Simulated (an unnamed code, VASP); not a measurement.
# One calculation of InGaAs2, two programs

File INCAR:

```
SYSTEM = InGaAs2
PREC     = Accurate       ! precision mode
ENCUT    = 500            ! plane-wave cutoff, eV
EDIFF    = 1E-6           ! SCF threshold, eV
ISMEAR   = 0              ! smearing method
SIGMA    = 0.15           ! smearing width, eV
LREAL    = .FALSE.        ! projectors in reciprocal space
LASPH    = .TRUE.         ! aspherical terms in the spheres
NELM     = 120            ! most SCF steps
ALGO     = Normal         ! electronic algorithm
ISIF     = 2              ! what is computed and relaxed
LWAVE    = .FALSE.        ! write WAVECAR
LCHARG   = .FALSE.        ! write CHGCAR
GGA      = PS             ! functional
NBANDS   = 26             ! bands
GGA_COMPAT= .FALSE.
```

The input KPOINTS:

```
Automatic mesh
0
G
  12 12 12
  0 0 0
```

Contents of POSCAR:

```
InGaAs2
1.0
    1.9728000000      1.1389966111      7.2170666667
   -1.9728000000      1.1389966111      7.2170666667
    0.0000000000     -2.2779932221      7.2170666667
In Ga As
1 1 2
Direct
    0.6243506465      0.6243506465      0.6243506465
    0.1249907377      0.1249907377      0.1249907377
    0.0052661235      0.0052661235      0.0052661235
    0.4953934923      0.4953934923      0.4953934923
```

Input for the unnamed code:

```yaml
crystal:
  lattice:
    - [1.9728, 1.1389966111, 7.2170666667]
    - [-1.9728, 1.1389966111, 7.2170666667]
    - [0.0, -2.2779932221, 7.2170666667]
  atoms:
    - { symbol: In, position: [0.6243506465, 0.6243506465, 0.6243506465] }
    - { symbol: Ga, position: [0.1249907377, 0.1249907377, 0.1249907377] }
    - { symbol: As, position: [0.0052661235, 0.0052661235, 0.0052661235] }
    - { symbol: As, position: [0.4953934923, 0.4953934923, 0.4953934923] }
basis:
  ecutwfc: 420
kpoints:
  mp_grid: { grid: [12, 12, 12] }
hamiltonian:
  xc: pbesol
  pseudopotentials: { kind: paw, paw: { folder: soft_1 } }
scf:
  occupations: { method: gaussian, width: 0.15 }
output:
  forces: true
  stress: true
  eigenvalues: true
```

Alike in both runs: task single point; functional PBEsol; k mesh 12 × 12 × 12; occupations gaussian, width 0.15 eV; no spin polarisation.

```csv
,VASP,unnamed code
version,VASP 6.6.1,unnamed code
potentials or method,"VASP PAW PBE potentials, release 64 (In_d, Ga_d, As)","scalar-relativistic, plane waves, PAW"
plane-wave cutoff (eV),500,420
valence electrons in the cell,36,56
```

```csv
,VASP,unnamed code,unnamed code less VASP
gap on the k mesh at the Fermi level (eV),none,none,-
pressure (GPa),4.2,4.1,-0.11
"traceless stress, the component that is largest in VASP (GPa)",-9.27,-9.22,+0.050
rms of the force components (eV/Å),0.478,0.474,-0.0042
```

VASP's potentials were made for PBE, not for PBEsol, and the unnamed code warns of the same on its side. Atom by atom the forces differ by 0.004 eV/Å (rms over components). A gap of «none» marks a metal or a gap that the smearing closes. VASP's potentials hold 36 valence electrons a cell and the unnamed code's 56, so a difference there can come from the potentials and not from the codes.

Run times:

- unnamed code: 56 s of wall time on 2 threads of an Arm Neoverse N1, started by `dft run input.yaml --threads 2 --pin off --max-ram 4096MiB --backend cpu --events-out ev --progress --plain --runs-dir out`.

Each time is that of a single run on a shared host, so it is rough. A time includes anything else that the run computed. The unnamed code was a development build. These times show the scale of the cost.
